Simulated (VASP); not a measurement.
# C in VASP: a series of runs

The runs below take C through single point, with PBE.

Everything below comes from runs of VASP 6.6.1. Logs are shortened: lines on timing, memory, paths and dates and some standing lists are left out, and cuts for length are marked.

## (1) The cell of the first run

The cell holds a slab with vacuum, 2 atoms: a = 2.410 Å, b = 2.410 Å, c = 28.000 Å, α = 90.00°, β = 90.00°, γ = 120.00°.

## (2) Single point, PBE

Contents of INCAR:

```
SYSTEM = C
  PREC = Accurate
  ENCUT = 520
  EDIFF = 1E-6
  ISMEAR = 0
  SIGMA = 0.1
  LREAL = .False.
  LASPH = .True.
  NELM = 120
  ALGO = Normal
  ISIF = 2
  LWAVE = .False.
  LCHARG = .False.
  LDIPOL = .True.
  IDIPOL = 3
  DIPOL = 0.5 0.5 0.500
  GGA = PE
  NBANDS = 11
  GGA_COMPAT = .False.
  NELMDL = -8
```

Contents of KPOINTS:

```
regular mesh
0
Gamma
  21 21 1
  0 0 0
```

Contents of POSCAR:

```
C
1.0
    2.4100000000      0.0000000000      0.0000000000
   -1.2050000000      2.0871212231      0.0000000000
    0.0000000000      0.0000000000     28.0000000000
C
2
Direct
    0.3333333333      0.6666666667      0.5000000000
    0.6666666667      0.3333333333      0.5000000000
```

Potentials or basis: VASP PAW PBE potentials, release 64 (C).

Started as:

```console
$ cat potpaw_PBE.64/C/POTCAR > POTCAR
$ mpirun -np 1 vasp_std > vasp.out
```

OUTCAR:

```text
SYSTEM = C
   PREC = Accurate
   ENCUT = 520
   EDIFF = 1E-6
   ISMEAR = 0
   LREAL = .False.
   LASPH = .True.
   NELM = 120
   ISIF = 2
   GGA = PE
   NELMDL = -8

 ion  position               nearest neighbor table
   1  0.333  0.667  0.500-   2 1.39   2 1.39   2 1.39
   2  0.667  0.333  0.500-   1 1.39   1 1.39   1 1.39

  LATTYP: Found a hexagonal cell.
 ALAT       =     2.4100000000
 C/A-ratio  =    11.6182572614

  Lattice vectors:

 A1 = (   2.4100000000,   0.0000000000,   0.0000000000)
 A2 = (  -1.2050000000,   2.0871212231,   0.0000000000)
 A3 = (   0.0000000000,   0.0000000000,  28.0000000000)

Analysis of symmetry for initial positions (statically):
=====================================================================
 Subroutine PRICEL returns:
 Original cell was already a primitive cell.

 Routine SETGRP: Setting up the symmetry group for a
 hexagonal supercell.

 Subroutine GETGRP returns: Found 24 space group operations
 (whereof 24 operations were pure point group operations)
 out of a pool of 24 trial point group operations.

The static configuration has the point symmetry D_6h.

Analysis of symmetry for dynamics (positions and initial velocities):
=====================================================================
 Subroutine PRICEL returns:
 Original cell was already a primitive cell.

 Routine SETGRP: Setting up the symmetry group for a
 hexagonal supercell.

 Subroutine GETGRP returns: Found 24 space group operations
 (whereof 24 operations were pure point group operations)
 out of a pool of 24 trial point group operations.

The dynamic configuration has the point symmetry D_6h.

 Subroutine INISYM returns: Found 24 space group operations
 (whereof 24 operations are pure point group operations),
 and found     1 'primitive' translations

----------------------------------------------------------------------------------------

                                     Primitive cell

  volume of cell :     140.8389

  direct lattice vectors                    reciprocal lattice vectors
     2.410000000  0.000000000  0.000000000     0.414937759  0.239564427  0.000000000
    -1.205000000  2.087121223  0.000000000     0.000000000  0.479128854  0.000000000
     0.000000000  0.000000000 28.000000000     0.000000000  0.000000000  0.035714286

  length of vectors
     2.410000000  2.410000000 28.000000000     0.479128854  0.479128854  0.035714286

  position of ions in fractional coordinates (direct lattice)
     0.333333333  0.666666667  0.500000000
     0.666666667  0.333333333  0.500000000

  ion indices of the primitive-cell ions
   primitive index   ion index
                 1           1
                 2           2

----------------------------------------------------------------------------------------

 KPOINTS: regular mesh

Automatic generation of k-mesh.
 Grid dimensions read from file:
 generate k-points for:   21   21    1

 Generating k-lattice:

  Cartesian coordinates                     Fractional coordinates (reciprocal lattice)
     0.019758941  0.011407830  0.000000000     0.047619048  0.000000000  0.000000000
     0.000000000  0.022815660  0.000000000     0.000000000  0.047619048  0.000000000
     0.000000000  0.000000000  0.035714286     0.000000000  0.000000000  1.000000000

  Length of vectors
     0.022815660  0.022815660  0.035714286

  Shift w.r.t. Gamma in fractional coordinates (k-lattice)
     0.000000000  0.000000000  0.000000000

 Subroutine IBZKPT returns following result:
 ===========================================

 Found     48 irreducible k-points:

 Following reciprocal coordinates:
            Coordinates               Weight
  0.000000  0.000000  0.000000      1.000000
  0.047619  0.000000  0.000000      6.000000
  0.095238 -0.000000  0.000000      6.000000
  0.142857 -0.000000  0.000000      6.000000
  0.190476 -0.000000  0.000000      6.000000
  0.238095 -0.000000  0.000000      6.000000
[... 16 lines left out ...]
  0.142857  0.095238  0.000000     12.000000
  0.190476  0.095238  0.000000     12.000000
 [... further k-points ...]
   k-points           NKPTS =     48   k-points in BZ     NKDIM =     48   number of bands    NBANDS=     11
   number of dos      NEDOS =    301   number of ions     NIONS =      2
   total plane-waves  NPLWV =  68040
   dimension x,y,z NGX =    18 NGY =   18 NGZ =  210
   dimension x,y,z NGXF=    36 NGYF=   36 NGZF=  420
   ions per type =               2
   NGX,Y,Z   is equivalent  to a cutoff of  12.42, 12.42, 12.47 a.u.
   NGXF,Y,Z  is equivalent  to a cutoff of  24.83, 24.83, 24.94 a.u.
 SYSTEM =  C
   PREC   = accura    normal or accurate (medium, high low for compatibility)
   ISTART =      0    job   : 0-new  1-cont  2-samecut
   ICHARG =      2    charge: 1-file 2-atom 10-const
   ISPIN  =      1    spin polarized calculation?
   LNONCOLLINEAR =      F non collinear calculations
   LSORBIT =      F    spin-orbit coupling
   LASPH  =      T    aspherical Exc in radial PAW
   ENCUT  =  520.0 eV  38.22 Ry    6.18 a.u.   4.48  4.48 52.06*2*pi/ulx,y,z
   NELM   =    120;   NELMIN=  2; NELMDL= -8     # of ELM steps
   EDIFF  = 0.1E-05   stopping-criterion for ELM
   LREAL  =      F    real-space projection
   EDIFFG = 0.1E-04   stopping-criterion for IOM
   NSW    =      0    number of steps for IOM
   IBRION =     -1    ionic relax: 0-MD 1-quasi-New 2-CG
   NFREE  =      0    steps in history (QN), initial steepest desc. (CG)
   ISIF   =      2    stress and relaxation
   ISYM   =      2    0-nonsym 1-usesym 2-fastsym
   POTIM  = 0.5000    time-step for ionic-motion
   TEBEG  =    0.0;   TEEND  =   0.0 temperature during run
   PSTRESS=    0.0 pullay stress
   NELECT =       8.0000    total number of electrons
   NUPDOWN=      -1.0000    fix difference up-down
   EMIN   =  10.00;   EMAX   =-10.00  energy-range for DOS
   EFERMI =   0.00;   METHOD = LEGACY
   ISMEAR =     0;   SIGMA  =   0.10  broadening in eV -4-tet -1-fermi 0-gaus
   EFERMI_NEDOS =   21; number of points for ismear=-14 and -15
   IALGO  =     38    algorithm
   IMIX   =      4    mixing-type and parameters
     AMIX     =   0.40;   BMIX     =  1.00
     AMIX_MAG =   1.60;   BMIX_MAG =  1.00
  volume/ion in A,a.u.               =      70.42       475.21
  Fermi-wavevector in a.u.,A,eV,Ry     =   0.629309  1.189221  5.388312  0.396030
  Thomas-Fermi vector in A             =   1.691554
   LORBIT       =      0    0 simple, 1 ext, 2 COOP (PROOUT), +10 PAW based schemes
   GGA     = PE    functional components
   LHFCALC =     F    Hartree Fock is set to
   AEXX    =    0.0000 exact exchange contribution
   IVDW    =     0    specifies the selected vdW correction
   LEPSILON=     F    determine dielectric tensor
   LRPA    =     F    only Hartree local field effects (RPA)
 non-spin polarized calculation
 Gauss-broadening in eV      SIGMA  =   0.10
  energy-cutoff  :      520.00
  volume of cell :      140.84
 maximum number of plane-waves:      3879
 NGX is ok and might be reduce to    18

 number of electron       8.0000001 magnetization

 dipolmoment           0.000000      0.000000     -0.000000 electrons x Angstroem

 Free energy of the ion-electron system (eV)
  ---------------------------------------------------
  ext. energy  EPLUGINS =         0.00000000
  ---------------------------------------------------
  free energy    TOTEN  =       -18.37091892 eV

  energy without entropy =      -18.37040719  energy(sigma->0) =      -18.37066305

 E-fermi :  -2.9414     XC(G=0):  -1.5894

 val. band max:       -2.9414387528   @ k =   0.3333   0.3333   0.0000
 cond. band min:      -2.9414387474   @ k =   0.3333   0.3333   0.0000
 fundamental gap:      0.0000000055
 Fermi energy:        -2.9414387510

 k-point     1 :       0.0000    0.0000    0.0000
  band No.  band energies     occupation
      1     -23.0238      2.00000
      2     -11.0342      2.00000
      3      -5.9540      2.00000
      4      -5.9540      2.00000
      5       0.1023      0.00000
      6       0.8778      0.00000
      7       1.1118      0.00000
      8       1.4930      0.00000
      9       1.7567      0.00000
     10       2.5018      0.00000
     11       2.8530      0.00000

 k-point     2 :       0.0476    0.0000    0.0000
  band No.  band energies     occupation
      1     -22.9680      2.00000
      2     -10.9665      2.00000
      3      -6.1800      2.00000
      4      -6.0787      2.00000
      5       0.1783      0.00000
      6       0.9552      0.00000
      7       1.1900      0.00000
      8       1.5709      0.00000
      9       1.8346      0.00000
     10       2.5795      0.00000
     11       2.9304      0.00000

 k-point     3 :       0.0952   -0.0000    0.0000
  band No.  band energies     occupation
      1     -22.8008      2.00000
      2     -10.7640      2.00000
      3      -6.8153      2.00000
      4      -6.4194      2.00000
      5       0.4064      0.00000
      6       1.1872      0.00000
      7       1.4247      0.00000
      8       1.8046      0.00000
      9       2.0682      0.00000
     10       2.8123      0.00000
     11       3.1628      0.00000
[... 267 lines left out ...]
 k-point    23 :       0.1429    0.0952    0.0000
  band No.  band energies     occupation
      1     -21.9693      2.00000
      2      -9.7641      2.00000
      3      -9.0748      2.00000
      4      -7.9910      2.00000
      5       1.5481      0.00000
      6       2.3447      0.00000
      7       2.5983      0.00000
      8       2.9722      0.00000
      9       3.2365      0.00000
     10       3.9743      0.00000
     11       4.3256      0.00000

 k-point    24 :       0.1905    0.0952    0.0000
  band No.  band energies     occupation
      1     -21.4741      2.00000
      2     -10.2106      2.00000
      3      -9.1762      2.00000
      4      -8.5962      2.00000
      5       2.2321      0.00000
      6       3.0344      0.00000
      7       3.3024      0.00000
      8       3.6706      0.00000
      9       3.9373      0.00000
     10       4.6509      0.00000
     11       4.8473      0.00000

 [... further k-points ...]

------------------------ aborting loop because EDIFF is reached ----------------------------------------

 vacuum level on the upper side and lower side of the slab       (xc-potential included)        -0.009        -0.009

  FORCE on cell =-STRESS in cart. coord.  units (eV):
  Direction    XX          YY          ZZ          XY          YZ          ZX
  --------------------------------------------------------------------------------------
  -------------------------------------------------------------------------------------
  Total        3.4157942      3.4157942     -0.0119484      0.0000000      0.0000000     -0.0000000
  in kB       38.8579188     38.8579188     -0.1359246      0.0000000      0.0000000     -0.0000000
  external PRESSURE =      25.8599710 kB  Pullay stress =       0.0000000 kB

 VOLUME and BASIS-vectors are now :
 -----------------------------------------------------------------------------
  energy-cutoff  :      520.00
  volume of cell :      140.84
      direct lattice vectors                 reciprocal lattice vectors
     2.410000000  0.000000000  0.000000000     0.414937759  0.239564427  0.000000000
    -1.205000000  2.087121223  0.000000000     0.000000000  0.479128854  0.000000000
     0.000000000  0.000000000 28.000000000     0.000000000  0.000000000  0.035714286

 POSITION                                       TOTAL-FORCE (eV/Angst)
 -----------------------------------------------------------------------------------
     -0.00000      1.39141     14.00000         0.000000     -0.000000      0.000000
      1.20500      0.69571     14.00000        -0.000000      0.000000     -0.000000
 -----------------------------------------------------------------------------------
    total drift:                                0.000000     -0.000000      0.000000

  FREE ENERGIE OF THE ION-ELECTRON SYSTEM (eV)
  ---------------------------------------------------
  free  energy   TOTEN  =       -18.3709189233 eV

  energy  without entropy=      -18.3704071867  energy(sigma->0) =      -18.37066305

 vacuum level on the upper side and lower side of the slab         1.089         1.089
```

It took 1.7 min on 1 thread of Intel Xeon 8481C, shared host; peak memory 0.26 GiB.

Results:

```
Free energy            : -18.3709 eV
Band gap on the k mesh : zero (filled and empty bands touch)
```

## (3) Single point, PBE

This run uses another cell than the first one.

Contents of INCAR:

```
SYSTEM = C
ALGO = Normal ; DIPOL = 0.5 0.5 0.500
EDIFF = 1E-6 ; ENCUT = 520
GGA = PE ; GGA_COMPAT = .False.
IDIPOL = 3 ; ISIF = 2
ISMEAR = 0 ; LASPH = .True.
LCHARG = .True. ; LDIPOL = .True.
LELF = .True. ; LREAL = .False.
LVACPOTAV = .True. ; LVHAR = .True.
LWAVE = .False. ; NBANDS = 11
NELM = 120 ; NELMDL = -8
PREC = Accurate ; SIGMA = 0.1
```

Contents of KPOINTS:

```
k-points
0
Gamma
  21 21 1
  0 0 0
```

Contents of POSCAR:

```
C
1.0
    2.2830000000      0.0000000000      0.0000000000
   -1.1415000000      1.9771359968      0.0000000000
    0.0000000000      0.0000000000     28.0000000000
C
2
Direct
    0.3333333333      0.6666666667      0.5000000000
    0.6666666667      0.3333333333      0.5000000000
```

Potentials or basis: VASP PAW PBE potentials, release 64 (C).

Started as:

```console
$ cat potpaw_PBE.64/C/POTCAR > POTCAR
$ mpirun -np 1 vasp_std > vasp.out
```

It took 1.9 min on 1 thread of Intel Xeon 8481C, shared host; peak memory 0.26 GiB.

Results (log left out):

* Free energy: -17.5191 eV
* Band gap on the k mesh: zero (filled and empty bands touch)

Levels at points of the mesh, in eV from the Fermi level:
```csv
k point,band 1,band 2,band 3,band 4,band 5,band 6,band 7,band 8,band 9
"(0.00, 0.00, 0.00)",-21.45,-9.31,-2.87,-2.87,2.48,3.29,3.52,3.91,4.16
```

## (4) Single point, PBE

This run uses another cell than the first one.

Contents of INCAR:

```
  ALGO = Normal
  DIPOL = 0.5 0.5 0.500
  EDIFF = 1E-6
  ENCUT = 520
  GGA = PE
  GGA_COMPAT = False
  IDIPOL = 3
  ISIF = 2
  ISMEAR = 0
  LASPH = True
  LCHARG = False
  LDIPOL = True
  LREAL = False
  LWAVE = False
  NBANDS = 11
  NELM = 120
  NELMDL = -8
  PREC = Accurate
  SIGMA = 0.1
```

Contents of KPOINTS:

```
k-points
0
Gamma
  21 21 1
```

Contents of POSCAR:

```
C
1.0
    2.6640000000      0.0000000000      0.0000000000
   -1.3320000000      2.3070916757      0.0000000000
    0.0000000000      0.0000000000     28.0000000000
C
2
Direct
    0.3333333333      0.6666666667      0.5000000000
    0.6666666667      0.3333333333      0.5000000000
```

Started as:

```console
$ cat potpaw_PBE.64/C/POTCAR > POTCAR
$ mpirun -np 1 vasp_std > vasp.out
```

Wall time 2.1 min (1 thread of Intel Xeon (Emerald Rapids), shared host); peak memory 0.3 GiB.

Results (log left out):

- Free energy: -17.7476 eV
- Band gap on the k mesh: zero (filled and empty bands touch)

Levels at points of the mesh, in eV from the Fermi level:
```csv
k point,band 2,band 3,band 4,band 5,band 6,band 7
"(0.00, 0.00, 0.00)",-6.18,-3.06,-3.06,3.91,4.63,4.88
```

## (5) Summary

```tsv
cell	gap on the mesh (eV)
a = 2.410, b = 2.410, c = 28.000 Å, angles 90.0, 90.0, 120.0°, 2 atoms	none
a = 2.283, b = 2.283, c = 28.000 Å, angles 90.0, 90.0, 120.0°, 2 atoms	none
a = 2.664, b = 2.664, c = 28.000 Å, angles 90.0, 90.0, 120.0°, 2 atoms	none
```

Alike in all rows: task single point; level PBE; potentials or basis VASP PAW PBE potentials, release 64 (C); no spin polarisation; k mesh 21 × 21 × 1; cutoff (eV) 520; smearing gaussian 0.1 eV.

Absolute energies hang on the potentials; compare differences alone.
